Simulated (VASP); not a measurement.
A run of VASP 6.6.1 is set up as follows.

INCAR

```
SYSTEM = Ca2Re
PREC     = Accurate       ! precision mode
ENCUT    = 520            ! plane-wave cutoff, eV
EDIFF    = 1E-6           ! SCF threshold, eV
ISMEAR   = 0              ! smearing method
SIGMA    = 0.1            ! smearing width, eV
LREAL    = .FALSE.        ! projectors in reciprocal space
LASPH    = .TRUE.         ! aspherical terms in the spheres
NELM     = 150            ! most SCF steps
ALGO     = Normal         ! electronic algorithm
ISIF     = 2              ! what is computed and relaxed
LWAVE    = .FALSE.        ! write WAVECAR
LCHARG   = .FALSE.        ! write CHGCAR
ISPIN    = 2              ! spin polarisation
MAGMOM   = 0 0 1.79       ! initial moments
LORBIT   = 11             ! projections on sites
LMAXMIX  = 4              ! l up to which the mixer works
GGA      = PE             ! functional
NBANDS   = 24             ! bands
```

Contents of KPOINTS:

```
regular mesh
0
G
  12 12 12
  0 0 0
```

The input POSCAR:

```
Ca2Re
1.0
    0.0000000000      3.5780092694      3.5780092694
    3.5780092694      0.0000000000      3.5780092694
    3.5780092694      3.5780092694      0.0000000000
Ca Re
2 1
Direct
    0.2500000000      0.2500000000      0.2500000000
    0.7500000000      0.7500000000      0.7500000000
    0.0000000000      0.0000000000      0.0000000000
```

Potentials or basis: VASP PAW PBE potentials, release 64 (Ca_sv, Re).

Run with:

```bash
$ cat potpaw_PBE.64/Ca_sv/POTCAR potpaw_PBE.64/Re/POTCAR > POTCAR
$ mpirun -np 1 vasp_std > vasp.out
```

Task: Predict the pressure.

Result: 0.0 GPa.

Task: What does it give for the site moments?

Result: Ca +0.00; Re +1.89 μB.

Cost: the PBE single point behind this (3 atoms in its input) took 9.5 min of wall time on one MPI rank of Intel Xeon 8481C. The host was shared with other jobs.
